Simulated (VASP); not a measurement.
# BeZn2Se3 (I-4m2) in VASP: single point with PBE

Aim: the single point of BeZn2Se3 with PBE.

All numbers are computed with VASP 6.6.1; they aren't measurements. Logs are shortened: lines on timing, memory, paths and dates and some standing lists are left out, and cuts for length are marked.

## 1. The cell of the first run

It takes space group I-4m2 (No. 119, tetragonal). Conventional cell: a = 3.910 Å, b = 3.910 Å, c = 16.626 Å, α = 90.00°, β = 90.00°, γ = 90.00°. Be (site symmetry -4m2) has 4 Se at 2.29 Å within 3.0 Å. Within 3.2 Å of Zn (site symmetry 2mm) lie 4 Se at 2.45 to 2.46 Å. Se (site symmetry -4m2) has 4 Zn at 2.45 Å within 3.2 Å. Se (site symmetry 2mm) has 2 Be at 2.29 Å and 2 Zn at 2.46 Å within 3.0 Å.

## 2. Single point, PBE

Input file INCAR:

```
SYSTEM = BeZn2Se3
ALGO     = Normal         ! electronic algorithm
EDIFF    = 1E-6           ! SCF threshold, eV
ENCUT    = 600            ! plane-wave cutoff, eV
GGA      = PE             ! functional
GGA_COMPAT= .False.      
ISIF     = 2              ! what is computed and relaxed
ISMEAR   = 0              ! smearing method
LASPH    = .True.         ! aspherical terms in the spheres
LCHARG   = .False.        ! write CHGCAR
LREAL    = .False.        ! projectors in reciprocal space
LWAVE    = .False.        ! write WAVECAR
NBANDS   = 31             ! bands
NELM     = 120            ! most SCF steps
PREC     = Accurate       ! precision mode
SIGMA    = 0.15           ! smearing width, eV
```

Input file KPOINTS:

```
k-points
0
Gamma
  4 4 4
  0 0 0
```

Input file POSCAR:

```
BeZn2Se3
1.0
   -1.9552131181      1.9552131181      8.3127896565
    1.9552131181     -1.9552131181      8.3127896565
    1.9552131181      1.9552131181     -8.3127896565
Be Zn Se
1 2 3
Direct
    0.0000000000      0.0000000000      0.0000000000
    0.3388351818      0.3388351818      0.0000000000
    0.6611648182      0.6611648182      0.0000000000
    0.7500000000      0.2500000000      0.5000000000
    0.4283596503      0.9283596503      0.5000000000
    0.0716403497      0.5716403497      0.5000000000
```

Potentials or basis: VASP PAW PBE potentials, release 64 (Be, Zn, Se).

Command:

```sh
$ cat potpaw_PBE.64/Be/POTCAR potpaw_PBE.64/Zn/POTCAR potpaw_PBE.64/Se/POTCAR > POTCAR
$ mpirun -np 1 vasp_std > vasp.out
```

OUTCAR:

```text
SYSTEM = BeZn2Se3
   EDIFF = 1E-6
   ENCUT = 600
   GGA = PE
   ISIF = 2
   ISMEAR = 0
   LASPH = .True.
   LREAL = .False.
   NELM = 120
   PREC = Accurate

 ion  position               nearest neighbor table
   1  0.000  0.000  0.000-   6 2.29   5 2.29   6 2.29   5 2.29
   2  0.339  0.339  0.000-   4 2.45   4 2.45   5 2.46   5 2.46
   3  0.661  0.661  0.000-   4 2.45   4 2.45   6 2.46   6 2.46
   4  0.750  0.250  0.500-   2 2.45   3 2.45   2 2.45   3 2.45
   5  0.428  0.928  0.500-   1 2.29   1 2.29   2 2.46   2 2.46
   6  0.072  0.572  0.500-   1 2.29   1 2.29   3 2.46   3 2.46

  LATTYP: Found a body centered tetragonal cell.
 ALAT       =     3.9104262362
 C/A-ratio  =     4.2516028455

  Lattice vectors:

 A1 = (  -1.9552131181,   1.9552131181,   8.3127896565)
 A2 = (   1.9552131181,  -1.9552131181,   8.3127896565)
 A3 = (   1.9552131181,   1.9552131181,  -8.3127896565)

Analysis of symmetry for initial positions (statically):
=====================================================================
 Subroutine PRICEL returns:
 Original cell was already a primitive cell.

 Routine SETGRP: Setting up the symmetry group for a
 body centered tetragonal supercell.

 Subroutine GETGRP returns: Found  8 space group operations
 (whereof  8 operations were pure point group operations)
 out of a pool of 16 trial point group operations.

The static configuration has the point symmetry D_2d.

Analysis of symmetry for dynamics (positions and initial velocities):
=====================================================================
 Subroutine PRICEL returns:
 Original cell was already a primitive cell.

 Routine SETGRP: Setting up the symmetry group for a
 body centered tetragonal supercell.

 Subroutine GETGRP returns: Found  8 space group operations
 (whereof  8 operations were pure point group operations)
 out of a pool of 16 trial point group operations.

The dynamic configuration has the point symmetry D_2d.

 Subroutine INISYM returns: Found  8 space group operations
 (whereof  8 operations are pure point group operations),
 and found     1 'primitive' translations

----------------------------------------------------------------------------------------

                                     Primitive cell

  volume of cell :     127.1145

  direct lattice vectors                    reciprocal lattice vectors
[... 85 lines left out ...]
   EDIFFG = 0.1E-04   stopping-criterion for IOM
   NSW    =      0    number of steps for IOM
   IBRION =     -1    ionic relax: 0-MD 1-quasi-New 2-CG
   NFREE  =      0    steps in history (QN), initial steepest desc. (CG)
   ISIF   =      2    stress and relaxation
   ISYM   =      2    0-nonsym 1-usesym 2-fastsym
   POTIM  = 0.5000    time-step for ionic-motion
   TEBEG  =    0.0;   TEEND  =   0.0 temperature during run
   PSTRESS=    0.0 pullay stress
   NELECT =      44.0000    total number of electrons
   NUPDOWN=      -1.0000    fix difference up-down
   EMIN   =  10.00;   EMAX   =-10.00  energy-range for DOS
   EFERMI =   0.00;   METHOD = LEGACY
   ISMEAR =     0;   SIGMA  =   0.15  broadening in eV -4-tet -1-fermi 0-gaus
   EFERMI_NEDOS =   21; number of points for ismear=-14 and -15
   IALGO  =     38    algorithm
   IMIX   =      4    mixing-type and parameters
     AMIX     =   0.40;   BMIX     =  1.00
     AMIX_MAG =   1.60;   BMIX_MAG =  1.00
  volume/ion in A,a.u.               =      21.19       142.97
  Fermi-wavevector in a.u.,A,eV,Ry     =   1.149461  2.172165 17.976827  1.321259
  Thomas-Fermi vector in A             =   2.286130
   LORBIT       =      0    0 simple, 1 ext, 2 COOP (PROOUT), +10 PAW based schemes
   GGA     = PE    functional components
   LHFCALC =     F    Hartree Fock is set to
   AEXX    =    0.0000 exact exchange contribution
   IVDW    =     0    specifies the selected vdW correction
   LEPSILON=     F    determine dielectric tensor
   LRPA    =     F    only Hartree local field effects (RPA)
 non-spin polarized calculation
 Gauss-broadening in eV      SIGMA  =   0.15
  energy-cutoff  :      600.00
  volume of cell :      127.11
 maximum number of plane-waves:      4256
 NGX is ok and might be reduce to    70

 number of electron      44.0000001 magnetization

 Free energy of the ion-electron system (eV)
  ---------------------------------------------------
  ext. energy  EPLUGINS =         0.00000000
  ---------------------------------------------------
  free energy    TOTEN  =       -20.69140696 eV

  energy without entropy =      -20.69140696  energy(sigma->0) =      -20.69140696

 E-fermi :   2.6961     XC(G=0):  -9.2922

 val. band max:        2.0423075379   @ k =   0.0000   0.0000   0.0000
 cond. band min:       3.9228391155   @ k =   0.0000   0.0000   0.0000
 fundamental gap:      1.8805315776
 Fermi energy:         2.6961012547

 k-point     1 :       0.0000    0.0000    0.0000
  band No.  band energies     occupation
      1     -11.3499      2.00000
      2     -10.5569      2.00000
      3     -10.3045      2.00000
      4      -4.5165      2.00000
      5      -4.4275      2.00000
      6      -4.4275      2.00000
[... 431 lines left out ...]
     30       8.4262      0.00000
     31       9.1085      0.00000

------------------------ aborting loop because EDIFF is reached ----------------------------------------

  FORCE on cell =-STRESS in cart. coord.  units (eV):
  Direction    XX          YY          ZZ          XY          YZ          ZX
  --------------------------------------------------------------------------------------
  -------------------------------------------------------------------------------------
  Total        0.6311269      0.6311269      0.7334259      0.0000000     -0.0000000      0.0000000
  in kB        7.9548549      7.9548549      9.2442528      0.0000000     -0.0000000      0.0000000
  external PRESSURE =       8.3846542 kB  Pullay stress =       0.0000000 kB

 VOLUME and BASIS-vectors are now :
 -----------------------------------------------------------------------------
  energy-cutoff  :      600.00
  volume of cell :      127.11
      direct lattice vectors                 reciprocal lattice vectors
    -1.955213118  1.955213118  8.312789656     0.000000000  0.255726598  0.060148280
     1.955213118 -1.955213118  8.312789656     0.255726598  0.000000000  0.060148280
     1.955213118  1.955213118 -8.312789656     0.255726598  0.255726598  0.000000000

 POSITION                                       TOTAL-FORCE (eV/Angst)
 -----------------------------------------------------------------------------------
      0.00000      0.00000      0.00000        -0.000000     -0.000000      0.000000
      0.00000      0.00000      5.63333        -0.000000     -0.000000     -0.012126
      0.00000      0.00000     10.99225         0.000000      0.000000      0.012126
     -0.00000      1.95521      4.15639        -0.000000     -0.000000      0.000000
      1.95521      0.00000      7.12173         0.000000      0.000000      0.007320
      1.95521      0.00000      1.19106         0.000000      0.000000     -0.007320
 -----------------------------------------------------------------------------------
    total drift:                                0.000000     -0.000000     -0.000000

  FREE ENERGIE OF THE ION-ELECTRON SYSTEM (eV)
  ---------------------------------------------------
  free  energy   TOTEN  =       -20.6914069616 eV

  energy  without entropy=      -20.6914069616  energy(sigma->0) =      -20.69140696
```

stdout:

```text
POSCAR found type information on POSCAR BeZnSe
 POSCAR found :  3 types and       6 ions
 scaLAPACK will be used
 LDA part: xc-table for (Slater+PW92), standard interpolation
 POSCAR, INCAR and KPOINTS ok, starting setup
 FFT: planning ... GRIDC
 FFT: planning ... GRID_SOFT
 FFT: planning ... GRID
 WAVECAR not read
 entering main loop
```

It took 5.4 min on 1 thread of Intel Xeon (Emerald Rapids), shared host; peak memory 0.68 GiB.

Results:

```yaml
Free_energy: -20.6914 eV
Pressure: 0.8 GPa
Largest_force: 0.012 eV/Å
Band_gap_on_the_k_mesh: 1.88 eV
```

Forces on the atoms (eV/Å):
```
Be   0.000  0.000  0.000
Zn   0.000  0.000 -0.012
Zn   0.000  0.000  0.012
Se   0.000  0.000  0.000
Se   0.000  0.000  0.007
Se   0.000  0.000 -0.007
```

Stress tensor (GPa, compression positive):
```
0.80 0.00 0.00
0.00 0.80 0.00
0.00 0.00 0.92
```
